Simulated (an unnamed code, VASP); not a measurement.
# One calculation of B, two programs

The input INCAR:

```
SYSTEM = B
PREC = Accurate
ENCUT = 600
EDIFF = 1E-6
ISMEAR = 0
SIGMA = 0.02
LREAL = .FALSE.
LASPH = .TRUE.
NELM = 100
ALGO = Normal
ISIF = 3
LWAVE = .FALSE.
LCHARG = .FALSE.
GGA = PE
IVDW = 12
IBRION = 2
NSW = 100
EDIFFG = -0.005
```

KPOINTS

```
Automatic mesh
0
G
  9 9 9
  0 0 0
```

Contents of POSCAR:

```
B
1.0
    2.4491963929      1.4140441968      4.1747204365
   -2.4491963929      1.4140441968      4.1747204365
    0.0000000000     -2.8280883935      4.1747204365
B
12
Direct
    0.0099700400      0.6542851200      0.0099700400
    0.0099700400      0.0099700400      0.6542851200
    0.6542851200      0.0099700400      0.0099700400
    0.3457148800      0.9900299600      0.9900299600
    0.9900299600      0.3457148800      0.9900299600
    0.9900299600      0.9900299600      0.3457148800
    0.2205655700      0.6316348300      0.2205655700
    0.2205655700      0.2205655700      0.6316348300
    0.6316348300      0.2205655700      0.2205655700
    0.3683651700      0.7794344300      0.7794344300
    0.7794344300      0.3683651700      0.7794344300
    0.7794344300      0.7794344300      0.3683651700
```

Input for the unnamed code:

```yaml
crystal:
  lattice:
    - [2.4491963929, 1.4140441968, 4.1747204365]
    - [-2.4491963929, 1.4140441968, 4.1747204365]
    - [0.0, -2.8280883935, 4.1747204365]
  atoms:
    - { symbol: B, position: [0.00997004, 0.65428512, 0.00997004] }
    - { symbol: B, position: [0.00997004, 0.00997004, 0.65428512] }
    - { symbol: B, position: [0.65428512, 0.00997004, 0.00997004] }
    - { symbol: B, position: [0.34571488, 0.99002996, 0.99002996] }
    - { symbol: B, position: [0.99002996, 0.34571488, 0.99002996] }
    - { symbol: B, position: [0.99002996, 0.99002996, 0.34571488] }
    - { symbol: B, position: [0.22056557, 0.63163483, 0.22056557] }
    - { symbol: B, position: [0.22056557, 0.22056557, 0.63163483] }
    - { symbol: B, position: [0.63163483, 0.22056557, 0.22056557] }
    - { symbol: B, position: [0.36836517, 0.77943443, 0.77943443] }
    - { symbol: B, position: [0.77943443, 0.36836517, 0.77943443] }
    - { symbol: B, position: [0.77943443, 0.77943443, 0.36836517] }
basis:
  ecutwfc: 420
kpoints:
  mp_grid: { grid: [9, 9, 9] }
hamiltonian:
  xc: pbe
  dispersion: d3bj
scf:
  occupations: { method: gaussian, width: 0.02 }
output:
  forces: true
  stress: true
  eigenvalues: true
relax:
  adjacent_minimum: "off"
  f_tol: 0.005
  max_steps: 80
  cell: { stress_tol: 0.05 }
```

Alike in both runs: task relaxation of cell and atoms; functional PBE; dispersion D3(BJ); k mesh 9 × 9 × 9; occupations gaussian, width 0.02 eV; no spin polarisation.

|  | VASP | unnamed code |
| --- | --- | --- |
| version | VASP 6.6.1 | unnamed code |
| potentials or method | VASP PAW PBE potentials, release 64 (B) | scalar-relativistic, plane waves, PAW |
| plane-wave cutoff (eV) | 600 | 420 |
| valence electrons in the cell | 36 | 36 |

VASP gave:

```
gap on the k mesh at the Fermi level, each at its own relaxed structure (eV)  : 1.38
relaxed volume (Å³/atom)                                                      : 7.08
relaxed length of the cell vector where the two differ most in proportion (Å) : 5.013
```

Question: Estimate the unnamed code's values.

Answer: gap on the k mesh at the Fermi level, each at its own relaxed structure (eV): 1.39; relaxed volume (Å³/atom): 7.08; relaxed length of the cell vector where the two differ most in proportion (Å): 5.013.
